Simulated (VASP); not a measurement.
# HfO2 in VASP: further runs

HfO2 is run at these levels: r2SCAN, PBE; tasks: single point.

Everything below comes from runs of VASP 6.6.1. Logs are shortened: lines on timing, memory, paths and dates and some standing lists are left out, and cuts for length are marked.

### Step 1. The cell of the first run

The cell holds a slab with vacuum, 3 atoms: a = 3.281 Å, b = 3.281 Å, c = 29.276 Å, α = 90.00°, β = 90.00°, γ = 120.00°.

### Step 2. Single point, r2SCAN (strain +1.5%)

The input, POSCAR:

```
HfO2
1.0
    3.2806098891      0.0000000000      0.0000000000
   -1.6403049446      2.8410915039      0.0000000000
    0.0000000000      0.0000000000     29.2760023432
Hf O
1 2
Direct
    0.0000000000      0.0000000000      0.3074190217
    0.3333333333      0.6666666667      0.3394338711
    0.6666666667      0.3333333333      0.2754041723
```

The input, INCAR.step1:

```
SYSTEM = HfO2
PREC = Accurate
ENCUT = 520
ISMEAR = 0
SIGMA = 0.01
LREAL = .False.
LASPH = .True.
NELM = 60
LDIPOL = .True.
IDIPOL = 3
DIPOL = 0.5 0.5 0.307
NBANDS = 18
GGA = PE
ALGO = Normal
EDIFF = 1E-4
LWAVE = .True.
LCHARG = .False.
```

The input, INCAR.step2:

```
SYSTEM = HfO2
PREC = Accurate
ENCUT = 520
EDIFF = 1E-7
ISMEAR = 0
SIGMA = 0.01
LREAL = .False.
LASPH = .True.
NELM = 60
ALGO = Normal
ISIF = 2
LWAVE = .False.
LCHARG = .False.
LDIPOL = .True.
IDIPOL = 3
DIPOL = 0.5 0.5 0.307
METAGGA = R2SCAN
LMIXTAU = .True.
NBANDS = 18
ISTART = 1
```

The input, KPOINTS:

```
Automatic mesh
0
Gamma
  12 12 1
  0 0 0
```

Potentials or basis: VASP PAW PBE potentials, release 64 (Hf_pv, O).

Launch:

```console
$ cat potpaw_PBE.64/Hf_pv/POTCAR potpaw_PBE.64/O/POTCAR > POTCAR
$ cp INCAR.step1 INCAR
$ mpirun -np 1 vasp_std > vasp.out
$ cp INCAR.step2 INCAR
$ mpirun -np 1 vasp_std > vasp.out
```

OUTCAR:

```text
SYSTEM = HfO2
   PREC = Accurate
   ENCUT = 520
   EDIFF = 1E-7
   ISMEAR = 0
   LREAL = .False.
   LASPH = .True.
   NELM = 60
   ISIF = 2
   METAGGA = R2SCAN
   ISTART = 1

 ion  position               nearest neighbor table
   1  0.000  0.000  0.307-   2 2.11   3 2.11   3 2.11   2 2.11   3 2.11   2 2.11
   2  0.333  0.667  0.339-   1 2.11   1 2.11   1 2.11
   3  0.667  0.333  0.275-   1 2.11   1 2.11   1 2.11

  LATTYP: Found a hexagonal cell.
 ALAT       =     3.2806098891
 C/A-ratio  =     8.9239511350

  Lattice vectors:

 A1 = (   3.2806098891,   0.0000000000,   0.0000000000)
 A2 = (  -1.6403049446,   2.8410915039,   0.0000000000)
 A3 = (   0.0000000000,   0.0000000000,  29.2760023432)

Analysis of symmetry for initial positions (statically):
=====================================================================
 Subroutine PRICEL returns:
 Original cell was already a primitive cell.

 Routine SETGRP: Setting up the symmetry group for a
 hexagonal supercell.

 Subroutine GETGRP returns: Found 12 space group operations
 (whereof  6 operations were pure point group operations)
 out of a pool of 24 trial point group operations.

The static configuration has the point symmetry C_3v.
 The point group associated with its full space group is D_3d.

Analysis of symmetry for dynamics (positions and initial velocities):
=====================================================================
 Subroutine PRICEL returns:
 Original cell was already a primitive cell.

 Routine SETGRP: Setting up the symmetry group for a
 hexagonal supercell.

 Subroutine GETGRP returns: Found 12 space group operations
 (whereof  6 operations were pure point group operations)
 out of a pool of 24 trial point group operations.

The dynamic configuration has the point symmetry C_3v.
 The point group associated with its full space group is D_3d.

 Subroutine INISYM returns: Found 12 space group operations
 (whereof  6 operations are pure point group operations),
 and found     1 'primitive' translations

----------------------------------------------------------------------------------------

                                     Primitive cell

  volume of cell :     272.8674

  direct lattice vectors                    reciprocal lattice vectors
     3.280609889  0.000000000  0.000000000     0.304821370  0.175988700  0.000000000
    -1.640304945  2.841091504  0.000000000     0.000000000  0.351977400  0.000000000
     0.000000000  0.000000000 29.276002343     0.000000000  0.000000000  0.034157669

  length of vectors
     3.280609889  3.280609889 29.276002343     0.351977400  0.351977400  0.034157669

  position of ions in fractional coordinates (direct lattice)
     0.000000000  0.000000000  0.307419022
     0.333333333  0.666666667  0.339433871
     0.666666667  0.333333333  0.275404172

  ion indices of the primitive-cell ions
   primitive index   ion index
                 1           1
                 2           2
                 3           3

----------------------------------------------------------------------------------------

 KPOINTS: Automatic mesh

Automatic generation of k-mesh.
 Grid dimensions read from file:
 generate k-points for:   12   12    1

 Generating k-lattice:

  Cartesian coordinates                     Fractional coordinates (reciprocal lattice)
     0.025401781  0.014665725  0.000000000     0.083333333  0.000000000  0.000000000
     0.000000000  0.029331450  0.000000000     0.000000000  0.083333333  0.000000000
     0.000000000  0.000000000  0.034157669     0.000000000  0.000000000  1.000000000

  Length of vectors
     0.029331450  0.029331450  0.034157669

  Shift w.r.t. Gamma in fractional coordinates (k-lattice)
     0.000000000  0.000000000  0.000000000

 Subroutine IBZKPT returns following result:
 ===========================================

 Found     19 irreducible k-points:

 Following reciprocal coordinates:
            Coordinates               Weight
  0.000000  0.000000  0.000000      1.000000
  0.083333  0.000000  0.000000      6.000000
  0.166667  0.000000  0.000000      6.000000
  0.250000  0.000000  0.000000      6.000000
  0.333333  0.000000  0.000000      6.000000
  0.416667 -0.000000  0.000000      6.000000
[... 11 lines left out ...]
  0.333333  0.250000  0.000000     12.000000
  0.333333  0.333333  0.000000      2.000000
   k-points           NKPTS =     19   k-points in BZ     NKDIM =     19   number of bands    NBANDS=     18
   number of dos      NEDOS =    301   number of ions     NIONS =      3
   total plane-waves  NPLWV = 129024
   dimension x,y,z NGX =    24 NGY =   24 NGZ =  224
   dimension x,y,z NGXF=    48 NGYF=   48 NGZF=  448
   ions per type =               1   2
   NGX,Y,Z   is equivalent  to a cutoff of  12.16, 12.16, 12.72 a.u.
   NGXF,Y,Z  is equivalent  to a cutoff of  24.32, 24.32, 25.44 a.u.
 SYSTEM =  HfO2
   PREC   = accura    normal or accurate (medium, high low for compatibility)
   ISTART =      1    job   : 0-new  1-cont  2-samecut
   ICHARG =      0    charge: 1-file 2-atom 10-const
   ISPIN  =      1    spin polarized calculation?
   LNONCOLLINEAR =      F non collinear calculations
   LSORBIT =      F    spin-orbit coupling
   LASPH  =      T    aspherical Exc in radial PAW
   ENCUT  =  520.0 eV  38.22 Ry    6.18 a.u.   6.10  6.10 54.43*2*pi/ulx,y,z
   NELM   =     60;   NELMIN=  2; NELMDL=  0     # of ELM steps
   EDIFF  = 0.1E-06   stopping-criterion for ELM
   LREAL  =      F    real-space projection
   EDIFFG = 0.1E-05   stopping-criterion for IOM
   NSW    =      0    number of steps for IOM
   IBRION =     -1    ionic relax: 0-MD 1-quasi-New 2-CG
   NFREE  =      0    steps in history (QN), initial steepest desc. (CG)
   ISIF   =      2    stress and relaxation
   ISYM   =      2    0-nonsym 1-usesym 2-fastsym
   POTIM  = 0.5000    time-step for ionic-motion
   TEBEG  =    0.0;   TEEND  =   0.0 temperature during run
   PSTRESS=    0.0 pullay stress
   NELECT =      22.0000    total number of electrons
   NUPDOWN=      -1.0000    fix difference up-down
   EMIN   =  10.00;   EMAX   =-10.00  energy-range for DOS
   EFERMI =   0.00;   METHOD = LEGACY
   ISMEAR =     0;   SIGMA  =   0.01  broadening in eV -4-tet -1-fermi 0-gaus
   EFERMI_NEDOS =   21; number of points for ismear=-14 and -15
   IALGO  =     38    algorithm
   IMIX   =      4    mixing-type and parameters
     AMIX     =   0.40;   BMIX     =  1.00
     AMIX_MAG =   1.60;   BMIX_MAG =  1.00
  volume/ion in A,a.u.               =      90.96       613.80
  Fermi-wavevector in a.u.,A,eV,Ry     =   0.707237  1.336485  6.805426  0.500185
  Thomas-Fermi vector in A             =   1.793232
   LORBIT       =      0    0 simple, 1 ext, 2 COOP (PROOUT), +10 PAW based schemes
   METAGGA = R2SCAN    functional components
   LHFCALC =     F    Hartree Fock is set to
   AEXX    =    0.0000 exact exchange contribution
   IVDW    =     0    specifies the selected vdW correction
   LEPSILON=     F    determine dielectric tensor
   LRPA    =     F    only Hartree local field effects (RPA)
 non-spin polarized calculation
 Gauss-broadening in eV      SIGMA  =   0.01
  energy-cutoff  :      520.00
  volume of cell :      272.87
 maximum number of plane-waves:      7428
   NGX = 13   NGY = 13   NGZ =109

 dipolmoment           0.000000      0.000000     -0.000000 electrons x Angstroem

 number of electron      22.0000011 magnetization

 dipolmoment           0.000000      0.000000      0.000000 electrons x Angstroem

 Free energy of the ion-electron system (eV)
  ---------------------------------------------------
  ext. energy  EPLUGINS =         0.00000000
  ---------------------------------------------------
  free energy    TOTEN  =       -67.85218745 eV

  energy without entropy =      -67.85218745  energy(sigma->0) =      -67.85218745

 E-fermi :  -6.6894     XC(G=0):  -1.8492

 val. band max:       -6.7751819032   @ k =   0.1667   0.1667   0.0000
 cond. band min:      -1.3800206321   @ k =   0.3333   0.3333   0.0000
 fundamental gap:      5.3951612711
 Fermi energy:        -6.6894039996

 k-point     1 :       0.0000    0.0000    0.0000
  band No.  band energies     occupation
      1     -36.9262      2.00000
      2     -36.4410      2.00000
      3     -36.4410      2.00000
      4     -24.8398      2.00000
      5     -22.9780      2.00000
      6     -10.5082      2.00000
[... 10 lines left out ...]
     17       1.4749      0.00000
     18       1.7415      0.00000

 k-point     2 :       0.0833    0.0000    0.0000
  band No.  band energies     occupation
      1     -36.9157      2.00000
      2     -36.4949      2.00000
      3     -36.4500      2.00000
      4     -24.7327      2.00000
      5     -23.0458      2.00000
      6     -10.4596      2.00000
[... 10 lines left out ...]
     17       1.5842      0.00000
     18       1.8490      0.00000

 k-point     3 :       0.1667    0.0000    0.0000
  band No.  band energies     occupation
      1     -36.8875      2.00000
      2     -36.6379      2.00000
      3     -36.4746      2.00000
      4     -24.4479      2.00000
      5     -23.2181      2.00000
      6     -10.3244      2.00000
[... 10 lines left out ...]
     17       1.9460      0.00000
     18       2.1805      0.00000

 k-point     4 :       0.2500    0.0000    0.0000
  band No.  band energies     occupation
      1     -36.8645      2.00000
      2     -36.8088      2.00000
      3     -36.5080      2.00000
      4     -24.1104      2.00000
      5     -23.3909      2.00000
      6     -10.2185      2.00000
[... 270 lines left out ...]
      4     -23.6880      2.00000
      5     -23.4423      2.00000
      6     -10.1752      2.00000
[... 10 lines left out ...]
     17       4.5791      0.00000
     18       4.7854      0.00000

 k-point    18 :       0.3333    0.2500    0.0000
  band No.  band energies     occupation
      1     -37.0369      2.00000
      2     -36.8133      2.00000
      3     -36.7475      2.00000
      4     -23.6985      2.00000
      5     -23.3581      2.00000
      6     -10.1987      2.00000
[... 10 lines left out ...]
     17       5.2150      0.00000
     18       5.9009      0.00000

 k-point    19 :       0.3333    0.3333    0.0000
  band No.  band energies     occupation
      1     -36.9390      2.00000
      2     -36.9390      2.00000
      3     -36.7452      2.00000
      4     -23.5149      2.00000
      5     -23.5149      2.00000
      6      -9.7932      2.00000
[... 10 lines left out ...]
     17       5.7560      0.00000
     18       6.6192      0.00000

------------------------ aborting loop because EDIFF is reached ----------------------------------------

 vacuum level on the upper side and lower side of the slab       (xc-potential included)         0.002         0.001

  FORCE on cell =-STRESS in cart. coord.  units (eV):
  Direction    XX          YY          ZZ          XY          YZ          ZX
  --------------------------------------------------------------------------------------
  -------------------------------------------------------------------------------------
  Total       -2.6312578     -2.6312578     -0.4287688      0.0000000      0.0000000     -0.0000000
  in kB      -15.4497835    -15.4497835     -2.5175739      0.0000000      0.0000000     -0.0000000
  external PRESSURE =     -11.1390470 kB  Pullay stress =       0.0000000 kB

 VOLUME and BASIS-vectors are now :
 -----------------------------------------------------------------------------
  energy-cutoff  :      520.00
  volume of cell :      272.87
      direct lattice vectors                 reciprocal lattice vectors
     3.280609889  0.000000000  0.000000000     0.304821370  0.175988700  0.000000000
    -1.640304945  2.841091504  0.000000000     0.000000000  0.351977400  0.000000000
     0.000000000  0.000000000 29.276002343     0.000000000  0.000000000  0.034157669

 POSITION                                       TOTAL-FORCE (eV/Angst)
 -----------------------------------------------------------------------------------
      0.00000      0.00000      9.00000        -0.000000     -0.000000     -0.000000
     -0.00000      1.89406      9.93727         0.000000     -0.000000     -0.202117
      1.64030      0.94703      8.06273        -0.000000      0.000000      0.202117
 -----------------------------------------------------------------------------------
    total drift:                                0.000000     -0.000000     -0.000019

  FREE ENERGIE OF THE ION-ELECTRON SYSTEM (eV)
  ---------------------------------------------------
  free  energy   TOTEN  =       -67.8521874538 eV

  energy  without entropy=      -67.8521874538  energy(sigma->0) =      -67.85218745

 vacuum level on the upper side and lower side of the slab         1.328         1.328
```

Run time: 7.3 min. Hardware: 1 thread of Intel Xeon Platinum 8488C (Sapphire Rapids), shared host; peak memory 0.45 GiB.

Results:

- Free energy: -67.8522 eV
- Largest force: 0.202 eV/Å
- Band gap on the k mesh: 5.40 eV (least direct gap 5.68 eV)

Forces on the atoms (eV/Å):
```
Hf   0.000  0.000  0.000
O    0.000  0.000 -0.202
O    0.000  0.000  0.202
```

Caveat: the cell differs from its parent crystal (strain +1.5%); the PAW data sets were made with another functional, which shifts forces and pressure a little; spin-orbit coupling is left out, which moves the levels of the heavy elements.

### Step 3. Single point, PBE (uniaxial y strain -5.0%)

The input, INCAR:

```
SYSTEM = HfO2
PREC     = Accurate       ! precision mode
ENCUT    = 520            ! plane-wave cutoff, eV
EDIFF    = 1E-6           ! SCF threshold, eV
ISMEAR   = -1             ! smearing method
SIGMA    = 0.02           ! smearing width, eV
LREAL    = .FALSE.        ! projectors in reciprocal space
LASPH    = .TRUE.         ! aspherical terms in the spheres
NELM     = 80             ! most SCF steps
ALGO     = Normal         ! electronic algorithm
ISIF     = 2              ! what is computed and relaxed
LWAVE    = .FALSE.        ! write WAVECAR
LCHARG   = .FALSE.        ! write CHGCAR
LDIPOL   = .TRUE.       
IDIPOL   = 3            
DIPOL    = 0.5 0.5 0.307
GGA      = PE             ! functional
NBANDS   = 18             ! bands
```

The input, KPOINTS:

```
Automatic mesh
0
G
  12 12 1
  0 0 0
```

The input, POSCAR:

```
HfO2
1.0
    3.2321279696      0.0000000000      0.0000000000
   -1.6160639848      2.6591496834      0.0000000000
    0.0000000000      0.0000000000     29.2760023432
Hf O
1 2
Direct
    0.0000000000      0.0000000000      0.3074190217
    0.3370739757      0.6741479515      0.3415196757
    0.6629260243      0.3258520485      0.2733183677
```

Potentials or basis: VASP PAW PBE potentials, release 64 (Hf_pv, O).

Launch:

```console
$ cat potpaw_PBE.64/Hf_pv/POTCAR potpaw_PBE.64/O/POTCAR > POTCAR
$ mpirun -np 1 vasp_std > vasp.out
```

It took 3.4 min on 1 thread of Intel Xeon Platinum 8488C (Sapphire Rapids), shared host; peak memory 0.47 GiB.

The run converged. Its results:

```
Free energy            : -29.6944 eV
Largest force          : 0.161 eV/Å
Band gap on the k mesh : 4.83 eV (least direct gap 5.13 eV)
```

Forces in eV/Å, atoms in the order of the input:
```
Hf   0.000  0.000  0.000
O    0.000  0.014  0.160
O    0.000 -0.014 -0.160
```

Levels at points of the mesh, in eV from the valence-band top:
| k point | band 7 | band 8 | band 9 | band 10 | band 11 | band 12 | band 13 | band 14 | band 15 | band 16 |
| --- | --- | --- | --- | --- | --- | --- | --- | --- | --- | --- |
| (0.00, 0.00, 0.00) | -3.49 | -3.38 | -0.71 | -0.32 | -0.10 | 5.12 | 5.54 | 6.18 | 7.56 | 7.62 |
| (0.50, 0.00, 0.00) | -2.54 | -1.81 | -1.43 | -0.78 | -0.51 | 4.84 | 6.51 | 7.91 | 10.23 | 11.30 |
| (0.00, 0.50, 0.00) | -2.80 | -1.66 | -1.53 | -0.95 | -0.37 | 4.88 | 6.84 | 7.92 | 10.89 | 11.20 |

Caveat: the cell differs from its parent crystal (uniaxial y strain -5.0%); spin-orbit coupling is left out, which moves the levels of the heavy elements.
